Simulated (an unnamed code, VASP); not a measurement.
Two plane-wave programs on TiNi

```xyz
2
Lattice="2.5990 0.0000 0.0000 0.0000 2.5990 0.0000 0.0000 0.0000 3.4023" Properties=species:S:1:pos:R:3 pbc="T T T"
Ti    1.2995    1.2995    1.7012
Ni    0.0000    0.0000    0.0000
```

Change from the starting cell: strain -0.050 along x and y, -0.050 along z, atoms carried along.

Alike in both runs: task single point; functional PBEsol; k mesh 18 × 18 × 14; occupations gaussian, width 0.15 eV; no spin polarisation.

```csv
,VASP,unnamed code
version,VASP 6.6.1,unnamed code
potentials or method,"VASP PAW PBE potentials, release 64 (Ti_sv, Ni_sv_GW)","scalar-relativistic, plane waves, PAW"
plane-wave cutoff (eV),690,420
valence electrons in the cell,30,30
```

The unnamed code gave:

* gap on the k mesh at the Fermi level (eV): none
* pressure (GPa): 25.1
* traceless stress, the component that is largest in VASP (GPa): 1.41

Q: Estimate VASP's values.

A: gap on the k mesh at the Fermi level (eV): none; pressure (GPa): 24.2; traceless stress, the component that is largest in VASP (GPa): 1.49.

VASP's potentials were made for PBE, not for PBEsol. A gap of «none» marks a metal or a gap that the smearing closes. With one functional, cell and mesh, what is left measures potentials, basis and numerics.
